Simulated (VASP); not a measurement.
# Hf (Fm-3m) in VASP: a series of runs

Hf is run at these levels: PBE; tasks: single point.

All numbers are computed with VASP 6.6.1; they aren't measurements. Logs are shortened: lines on timing, memory, paths and dates and some standing lists are left out, and cuts for length are marked.

## Step 1: The cell of the first run

It takes space group Fm-3m (No. 225, cubic). The conventional cell has a = 4.558 Å, b = 4.558 Å, c = 4.558 Å, α = 90.00°, β = 90.00°, γ = 90.00°. Hf (site symmetry m-3m) has 12 Hf at 3.22 Å within 4.2 Å.

## Step 2: Single point, PBE (volume scaled by 1.05)

INCAR reads:

```
PREC = Accurate ; ENCUT = 520
EDIFF = 1E-6 ; ISMEAR = -1
SIGMA = 0.05 ; LREAL = False
LASPH = True ; NELM = 100
ALGO = Normal ; ISIF = 2
LWAVE = False ; LCHARG = True
GGA = PE ; LELF = True
LVHAR = True ; NBANDS = 11
```

KPOINTS reads:

```
regular mesh
0
Gamma
  13 13 13
```

POSCAR reads:

```
Hf
1.0
    0.0000000000      2.2791689209      2.2791689209
    2.2791689209      0.0000000000      2.2791689209
    2.2791689209      2.2791689209      0.0000000000
Hf
1
Direct
    0.0000000000      0.0000000000      0.0000000000
```

Potentials or basis: VASP PAW PBE potentials, release 64 (Hf_pv).

The run is started by

```bash
cat potpaw_PBE.64/Hf_pv/POTCAR > POTCAR
mpirun -np 1 vasp_std > vasp.out
```

OUTCAR:

```text
PREC = Accurate
   ENCUT = 520
   EDIFF = 1E-6
   ISMEAR = -1
   LREAL = False
   LASPH = True
   NELM = 100
   ISIF = 2
   GGA = PE

 ion  position               nearest neighbor table
   1  0.000  0.000  0.000-

  LATTYP: Found a face centered cubic cell.
 ALAT       =     4.5583378418

  Lattice vectors:

 A1 = (   0.0000000000,   2.2791689209,   2.2791689209)
 A2 = (   2.2791689209,   0.0000000000,   2.2791689209)
 A3 = (   2.2791689209,   2.2791689209,   0.0000000000)

Analysis of symmetry for initial positions (statically):
=====================================================================
 Subroutine PRICEL returns:
 Original cell was already a primitive cell.

 Routine SETGRP: Setting up the symmetry group for a
 face centered cubic supercell.

 Subroutine GETGRP returns: Found 48 space group operations
[... 9 lines left out ...]

 Routine SETGRP: Setting up the symmetry group for a
 face centered cubic supercell.

 Subroutine GETGRP returns: Found 48 space group operations
[... 11 lines left out ...]
                                     Primitive cell

  volume of cell :      23.6788

  direct lattice vectors                    reciprocal lattice vectors
     0.000000000  2.279168921  2.279168921    -0.219378211  0.219378211  0.219378211
     2.279168921  0.000000000  2.279168921     0.219378211 -0.219378211  0.219378211
     2.279168921  2.279168921  0.000000000     0.219378211  0.219378211 -0.219378211

  length of vectors
     3.223231599  3.223231599  3.223231599     0.379974207  0.379974207  0.379974207

  position of ions in fractional coordinates (direct lattice)
     0.000000000  0.000000000  0.000000000

  ion indices of the primitive-cell ions
   primitive index   ion index
                 1           1

----------------------------------------------------------------------------------------

 KPOINTS: regular mesh

Automatic generation of k-mesh.
 Grid dimensions read from file:
 generate k-points for:   13   13   13

 Generating k-lattice:

  Cartesian coordinates                     Fractional coordinates (reciprocal lattice)
    -0.016875247  0.016875247  0.016875247     0.076923077  0.000000000  0.000000000
     0.016875247 -0.016875247  0.016875247     0.000000000  0.076923077  0.000000000
     0.016875247  0.016875247 -0.016875247     0.000000000  0.000000000  0.076923077

  Length of vectors
     0.029228785  0.029228785  0.029228785

  Shift w.r.t. Gamma in fractional coordinates (k-lattice)
     0.000000000  0.000000000  0.000000000

 Subroutine IBZKPT returns following result:
 ===========================================

 Found     84 irreducible k-points:

 Following reciprocal coordinates:
            Coordinates               Weight
  0.000000  0.000000  0.000000      1.000000
  0.076923  0.000000  0.000000      8.000000
  0.153846  0.000000  0.000000      8.000000
  0.230769  0.000000  0.000000      8.000000
  0.307692  0.000000  0.000000      8.000000
  0.384615  0.000000  0.000000      8.000000
[... 16 lines left out ...]
  0.384615  0.153846  0.000000     24.000000
  0.461538  0.153846  0.000000     24.000000
 [... further k-points ...]
   k-points           NKPTS =     84   k-points in BZ     NKDIM =     84   number of bands    NBANDS=     11
   number of dos      NEDOS =    301   number of ions     NIONS =      1
   total plane-waves  NPLWV =  13824
   dimension x,y,z NGX =    24 NGY =   24 NGZ =   24
   dimension x,y,z NGXF=    48 NGYF=   48 NGZF=   48
   ions per type =               1
   NGX,Y,Z   is equivalent  to a cutoff of  12.38, 12.38, 12.38 a.u.
   NGXF,Y,Z  is equivalent  to a cutoff of  24.76, 24.76, 24.76 a.u.
 SYSTEM =  unknown system
   PREC   = accura    normal or accurate (medium, high low for compatibility)
   ISTART =      0    job   : 0-new  1-cont  2-samecut
   ICHARG =      2    charge: 1-file 2-atom 10-const
   ISPIN  =      1    spin polarized calculation?
   LNONCOLLINEAR =      F non collinear calculations
   LSORBIT =      F    spin-orbit coupling
   LASPH  =      T    aspherical Exc in radial PAW
   ENCUT  =  520.0 eV  38.22 Ry    6.18 a.u.   5.99  5.99  5.99*2*pi/ulx,y,z
   NELM   =    100;   NELMIN=  2; NELMDL= -5     # of ELM steps
   EDIFF  = 0.1E-05   stopping-criterion for ELM
   LREAL  =      F    real-space projection
   EDIFFG = 0.1E-04   stopping-criterion for IOM
   NSW    =      0    number of steps for IOM
   IBRION =     -1    ionic relax: 0-MD 1-quasi-New 2-CG
   NFREE  =      0    steps in history (QN), initial steepest desc. (CG)
   ISIF   =      2    stress and relaxation
   ISYM   =      2    0-nonsym 1-usesym 2-fastsym
   POTIM  = 0.5000    time-step for ionic-motion
   TEBEG  =    0.0;   TEEND  =   0.0 temperature during run
   PSTRESS=    0.0 pullay stress
   NELECT =      10.0000    total number of electrons
   NUPDOWN=      -1.0000    fix difference up-down
   EMIN   =  10.00;   EMAX   =-10.00  energy-range for DOS
   EFERMI =   0.00;   METHOD = LEGACY
   ISMEAR =    -1;   SIGMA  =   0.05  broadening in eV -4-tet -1-fermi 0-gaus
   EFERMI_NEDOS =   21; number of points for ismear=-14 and -15
   IALGO  =     38    algorithm
   IMIX   =      4    mixing-type and parameters
     AMIX     =   0.40;   BMIX     =  1.00
     AMIX_MAG =   1.60;   BMIX_MAG =  1.00
  volume/ion in A,a.u.               =      23.68       159.79
  Fermi-wavevector in a.u.,A,eV,Ry     =   1.228254  2.321064 20.525869  1.508609
  Thomas-Fermi vector in A             =   2.363187
   LORBIT       =      0    0 simple, 1 ext, 2 COOP (PROOUT), +10 PAW based schemes
   GGA     = PE    functional components
   LHFCALC =     F    Hartree Fock is set to
   AEXX    =    0.0000 exact exchange contribution
   IVDW    =     0    specifies the selected vdW correction
   LEPSILON=     F    determine dielectric tensor
   LRPA    =     F    only Hartree local field effects (RPA)
 non-spin polarized calculation
  energy-cutoff  :      520.00
  volume of cell :       23.68
 maximum number of plane-waves:       650
   NGX = 11   NGY = 11   NGZ = 11

 number of electron      10.0000001 magnetization

 Free energy of the ion-electron system (eV)
  ---------------------------------------------------
  ext. energy  EPLUGINS =         0.00000000
  ---------------------------------------------------
  free energy    TOTEN  =        -9.83978063 eV

  energy without entropy =       -9.82625512  energy(sigma->0) =       -9.83301787

 E-fermi :   4.3452     XC(G=0): -11.0306

 val. band max:        4.3286393365   @ k =   0.3077   0.0000   0.0000
 cond. band min:       4.3674652470   @ k =  -0.3846   0.3077   0.1538
 fundamental gap:      0.0388259105
 Fermi energy:         4.3452149985

 k-point     1 :       0.0000    0.0000    0.0000
  band No.  band energies     occupation
      1     -25.8694      2.00000
      2     -25.8694      2.00000
      3     -25.8694      2.00000
      4      -2.6591      2.00000
      5       5.7288      0.00000
      6       5.7288      0.00000
      7       5.7288      0.00000
      8       8.3201      0.00000
      9       8.3201      0.00000
     10      15.4816      0.00000
     11      17.2188      0.00000

 k-point     2 :       0.0769    0.0000    0.0000
  band No.  band energies     occupation
      1     -25.9097      2.00000
      2     -25.8746      2.00000
      3     -25.8746      2.00000
      4      -2.4660      2.00000
      5       5.5339      0.00000
      6       5.8203      0.00000
      7       5.8203      0.00000
      8       8.2242      0.00000
      9       8.2242      0.00000
     10      15.9084      0.00000
     11      17.2178      0.00000

 k-point     3 :       0.1538    0.0000    0.0000
  band No.  band energies     occupation
      1     -26.0199      2.00000
      2     -25.8890      2.00000
      3     -25.8890      2.00000
      4      -1.9150      2.00000
      5       5.0751      0.00000
      6       6.0192      0.00000
      7       6.0192      0.00000
      8       8.0726      0.00000
      9       8.0726      0.00000
     10      16.6641      0.00000
     11      17.2135      0.00000

 k-point     4 :       0.2308    0.0000    0.0000
  band No.  band energies     occupation
      1     -26.1718      2.00000
      2     -25.9093      2.00000
      3     -25.9093      2.00000
      4      -1.0989      2.00000
      5       4.5982      0.01262
      6       6.0885      0.00000
      7       6.0885      0.00000
      8       8.2129      0.00000
      9       8.2129      0.00000
     10      15.6780      0.00000
     11      17.2198      0.00000

 k-point     5 :       0.3077    0.0000    0.0000
  band No.  band energies     occupation
      1     -26.3289      2.00000
      2     -25.9306      2.00000
      3     -25.9306      2.00000
      4      -0.1996      2.00000
      5       4.3286      1.16426
      6       5.9167      0.00000
      7       5.9167      0.00000
      8       8.8081      0.00000
      9       8.8081      0.00000
     10      14.6338      0.00000
     11      17.2106      0.00000

 k-point     6 :       0.3846    0.0000    0.0000
  band No.  band energies     occupation
      1     -26.4561      2.00000
      2     -25.9482      2.00000
      3     -25.9482      2.00000
      4       0.5085      2.00000
      5       4.4183      0.37613
      6       5.6889      0.00000
      7       5.6889      0.00000
      8       9.5981      0.00000
      9       9.5981      0.00000
     10      13.7715      0.00000
     11      16.1867      0.00000

 k-point     7 :       0.4615    0.0000    0.0000
  band No.  band energies     occupation
      1     -26.5267      2.00000
      2     -25.9582      2.00000
      3     -25.9582      2.00000
      4       0.8420      2.00000
      5       4.7090      0.00138
      6       5.5488      0.00000
      7       5.5488      0.00000
      8      10.1858      0.00000
      9      10.1858      0.00000
     10      13.1378      0.00000
     11      15.2138      0.00000

 k-point     8 :       0.0769    0.0769    0.0000
  band No.  band energies     occupation
      1     -25.9088      2.00000
      2     -25.8834      2.00000
      3     -25.8834      2.00000
      4      -2.4015      2.00000
      5       5.4327      0.00000
      6       5.8780      0.00000
      7       5.8780      0.00000
      8       7.9549      0.00000
      9       8.4132      0.00000
     10      16.0577      0.00000
     11      17.2179      0.00000
[... 141 lines left out ...]
 k-point    19 :      -0.0769    0.0769    0.0000
  band No.  band energies     occupation
      1     -25.9644      2.00000
      2     -25.8980      2.00000
      3     -25.8766      2.00000
      4      -2.1526      2.00000
      5       5.2434      0.00000
      6       5.9568      0.00000
      7       5.9657      0.00000
      8       7.8730      0.00000
      9       8.3302      0.00000
     10      16.5580      0.00000
     11      17.2151      0.00000

 k-point    20 :       0.1538    0.1538    0.0000
  band No.  band energies     occupation
      1     -26.0157      2.00000
      2     -25.9222      2.00000
      3     -25.9222      2.00000
      4      -1.6659      2.00000
      5       4.7298      0.00091
      6       6.3252      0.00000
      7       6.3252      0.00000
      8       7.0363      0.00000
      9       8.6807      0.00000
     10      17.2159      0.00000
     11      17.5839      0.00000

 k-point    21 :       0.2308    0.1538    0.0000
  band No.  band energies     occupation
      1     -26.1139      2.00000
      2     -25.9477      2.00000
      3     -25.9427      2.00000
      4      -1.0491      2.00000
      5       4.3216      1.23208
      6       6.1882      0.00000
      7       6.5934      0.00000
      8       7.0504      0.00000
      9       8.8823      0.00000
     10      17.2085      0.00000
     11      17.6929      0.00000

 k-point    22 :       0.3077    0.1538    0.0000
  band No.  band energies     occupation
      1     -26.2429      2.00000
      2     -25.9714      2.00000
      3     -25.9681      2.00000
      4      -0.2147      2.00000
      5       3.9872      1.99845
      6       5.6017      0.00000
      7       6.6498      0.00000
      8       7.8232      0.00000
      9       9.3126      0.00000
     10      16.3977      0.00000
     11      17.2269      0.00000

 k-point    23 :       0.3846    0.1538    0.0000
  band No.  band energies     occupation
      1     -26.3650      2.00000
      2     -26.0005      2.00000
      3     -25.9882      2.00000
      4       0.6548      2.00000
      5       3.8387      1.99992
      6       5.1582      0.00000
      7       6.4849      0.00000
      8       8.8541      0.00000
      9       9.9352      0.00000
     10      14.8500      0.00000
     11      17.2205      0.00000

 k-point    24 :       0.4615    0.1538    0.0000
  band No.  band energies     occupation
      1     -26.4524      2.00000
      2     -26.0331      2.00000
      3     -25.9941      2.00000
      4       1.2929      2.00000
      5       3.8864      1.99979
      6       5.0196      0.00000
      7       6.2695      0.00000
      8       9.9843      0.00000
      9      10.3520      0.00000
     10      13.2437      0.00000
     11      16.9274      0.00000

 [... further k-points ...]
[... 5 lines left out ...]
  --------------------------------------------------------------------------------------
  -------------------------------------------------------------------------------------
  Total       -0.7392173     -0.7392173     -0.7392173      0.0000000     -0.0000000     -0.0000000
  in kB      -50.0176394    -50.0176394    -50.0176394      0.0000000     -0.0000000     -0.0000000
  external PRESSURE =     -50.0176394 kB  Pullay stress =       0.0000000 kB

 VOLUME and BASIS-vectors are now :
 -----------------------------------------------------------------------------
  energy-cutoff  :      520.00
  volume of cell :       23.68
      direct lattice vectors                 reciprocal lattice vectors
     0.000000000  2.279168921  2.279168921    -0.219378211  0.219378211  0.219378211
     2.279168921  0.000000000  2.279168921     0.219378211 -0.219378211  0.219378211
     2.279168921  2.279168921  0.000000000     0.219378211  0.219378211 -0.219378211

 POSITION                                       TOTAL-FORCE (eV/Angst)
 -----------------------------------------------------------------------------------
      0.00000      0.00000      0.00000         0.000000     -0.000000      0.000000
 -----------------------------------------------------------------------------------
    total drift:                                0.000000      0.000000     -0.000000

  FREE ENERGIE OF THE ION-ELECTRON SYSTEM (eV)
  ---------------------------------------------------
  free  energy   TOTEN  =        -9.8397806251 eV

  energy  without entropy=       -9.8262551229  energy(sigma->0) =       -9.83301787
```

Run time: 9.2 s. Hardware: 1 thread of Intel Xeon Platinum 8488C (Sapphire Rapids), shared host; peak memory 0.15 GiB.

What came out:

```
Free energy            : -9.8398 eV
Pressure               : -5.0 GPa
Band gap on the k mesh : zero (band 5 reaches 5.73 eV, above the bottom of band 6 at 3.84 eV)
```

Levels at points of the mesh, in eV from the Fermi level:
```
           k point  band 2  band 3  band 4  band 5  band 6  band 7  band 8  band 9
(0.00, 0.00, 0.00)  -30.21  -30.21   -7.00    1.38    1.38    1.38    3.97    3.97
```

Caveat: the cell differs from its parent crystal (volume scaled by 1.05); spin-orbit coupling is left out, which moves the levels of the heavy elements.

## Step 3: Single point, PBE

This run uses another cell than the first one, of 22.55 Å³/atom, 0.952 times its volume.

INCAR reads:

```
ALGO = Normal ; EDIFF = 1E-7
ENCUT = 520 ; GGA = PE
ISIF = 2 ; ISMEAR = -1
LASPH = T ; LCHARG = T
LELF = T ; LREAL = F
LVHAR = T ; LWAVE = F
NBANDS = 11 ; NELM = 100
PREC = Accurate ; SIGMA = 0.05
```

KPOINTS reads:

```
k-points
0
Gamma
  13 13 13
```

POSCAR reads:

```
Hf
1.0
    0.0000000000      2.2424017020      2.2424017020
    2.2424017020      0.0000000000      2.2424017020
    2.2424017020      2.2424017020      0.0000000000
Hf
1
Direct
    0.0000000000      0.0000000000      0.0000000000
```

Potentials or basis: VASP PAW PBE potentials, release 64 (Hf_pv).

The run is started by

```bash
cat potpaw_PBE.64/Hf_pv/POTCAR > POTCAR
mpirun -np 1 vasp_std > vasp.out
```

Wall time 11 s (1 thread of AMD EPYC 9R45 (Zen 5), shared host); peak memory 0.12 GiB.

It converged, with:

* Free energy: -9.8593 eV
* Pressure: -0.4 GPa
* Band gap on the k mesh: zero (band 5 reaches 6.09 eV, above the bottom of band 6 at 4.14 eV)

Levels at points of the mesh, in eV from the Fermi level:
| k point | band 3 | band 4 | band 5 | band 6 | band 7 | band 8 |
| --- | --- | --- | --- | --- | --- | --- |
| (0.00, 0.00, 0.00) | -30.03 | -7.17 | 1.41 | 1.41 | 1.41 | 4.17 |

Caveat: spin-orbit coupling is left out, which moves the levels of the heavy elements.

## Step 4: Single point, PBE

This run uses another cell than the first one, of 22.55 Å³/atom, 0.952 times its volume.

INCAR reads:

```
ALGO = Normal
EDIFF = 1E-6
ENCUT = 520
GGA = PE
ISIF = 2
ISMEAR = -1
LASPH = T
LCHARG = T
LELF = T
LREAL = F
LVHAR = T
LWAVE = F
NBANDS = 11
NELM = 60
PREC = Accurate
SIGMA = 0.01
```

KPOINTS is that of step 3.

POSCAR is that of step 3.

The run is started by

```bash
cat potpaw_PBE.64/Hf_pv/POTCAR > POTCAR
mpirun -np 1 vasp_std > vasp.out
```

Run time: 10 s. Hardware: 1 thread of AMD EPYC 9R45 (Zen 5), shared host; peak memory 0.12 GiB.

Results (log left out):

```yaml
Free_energy: -9.8531 eV
Pressure: -0.5 GPa
Band_gap_on_the_k_mesh: zero (band 5 reaches 6.09 eV, above the bottom of band 6 at 4.14 eV)
```

Levels at points of the mesh, in eV from the Fermi level:
| k point | band 2 | band 3 | band 4 | band 5 | band 6 | band 7 | band 8 | band 9 |
| --- | --- | --- | --- | --- | --- | --- | --- | --- |
| (0.00, 0.00, 0.00) | -30.02 | -30.02 | -7.16 | 1.43 | 1.43 | 1.43 | 4.19 | 4.19 |

Caveat: spin-orbit coupling is left out, which moves the levels of the heavy elements.

## Step 5: The runs side by side

```tsv
cell	smearing	gap on the mesh (eV)	pressure (GPa)
a = 3.223 Å, angles 60.0°, 1 atom	fermi-dirac 0.05 eV	none	-5.0
a = 3.171 Å, angles 60.0°, 1 atom	fermi-dirac 0.05 eV	none	-0.4
a = 3.171 Å, angles 60.0°, 1 atom	fermi-dirac 0.01 eV	none	-0.5
```

Alike in all rows: task single point; level PBE; potentials or basis VASP PAW PBE potentials, release 64 (Hf_pv); no spin polarisation; k mesh 13 × 13 × 13; cutoff (eV) 520.

Caveats: spin-orbit coupling is left out, which moves the levels of the heavy elements.

Absolute energies hang on the potentials; compare differences alone.
